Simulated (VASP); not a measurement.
Set up this calculation in VASP 6.6.1, as the native input.

| Item | Value |
| --- | --- |
| Task | single point |
| Functional | PBE |
| Potentials or basis | VASP PAW PBE potentials, release 64 (Al, As) |
| Cutoff | 500 eV |
| k mesh | 4 × 4 × 4 |
| Occupations | gaussian, width 0.2 eV |
| Spin | no spin polarisation |
| Dipole correction | no |
| Further INCAR settings | ALGO = Normal; EDIFF = 1e-06; NBANDS = 19 |

The structure of Al5As lies in POSCAR:

```
Al5As
1.0
    0.0000000000      3.9655363598      3.8442383540
    3.8731849798      0.0000000000      3.8442383540
    3.8731849798      3.9655363598      0.0000000000
Al As
5 1
Direct
    0.4353249222      0.9345859180      0.5646750778
    0.9345859180      0.4353249222      0.0654140820
    0.4335848807      0.9342727832      0.0657272168
    0.9342727832      0.4335848807      0.5664151193
    0.4344285018      0.4344285018      0.5655714982
   -0.0654921959     -0.0654921959      1.0654921959
```

The cell was generated, and may not be a known phase.

These files were run (other wordings do the same):

INCAR

```
PREC     = Accurate       # precision mode
ENCUT    = 500            # plane-wave cutoff, eV
EDIFF    = 1E-6           # SCF threshold, eV
ISMEAR   = 0              # smearing method
SIGMA    = 0.2            # smearing width, eV
LREAL    = F              # projectors in reciprocal space
LASPH    = T              # aspherical terms in the spheres
NELM     = 120            # most SCF steps
ALGO     = Normal         # electronic algorithm
ISIF     = 2              # what is computed and relaxed
LWAVE    = F              # write WAVECAR
LCHARG   = T              # write CHGCAR
GGA      = PE             # functional
LELF     = T              # ELF
LVHAR    = T            
NBANDS   = 19             # bands
GGA_COMPAT= F
```

KPOINTS

```
regular mesh
0
Gamma
  4 4 4
```

Potentials or basis: VASP PAW PBE potentials, release 64 (Al, As).

Command:

```bash
$ cat potpaw_PBE.64/Al/POTCAR potpaw_PBE.64/As/POTCAR > POTCAR
$ mpirun -np 1 vasp_std > vasp.out
```

It gave:

The pressure is 0.1 GPa and the largest force is 0.005 eV/Å. The band gap on the k mesh is zero (bands 10 and 11 overlap by 2.07 eV).

Wall time 32 s on 1 thread of Intel Xeon 8481C, on a shared host, peak memory 0.24 GiB.
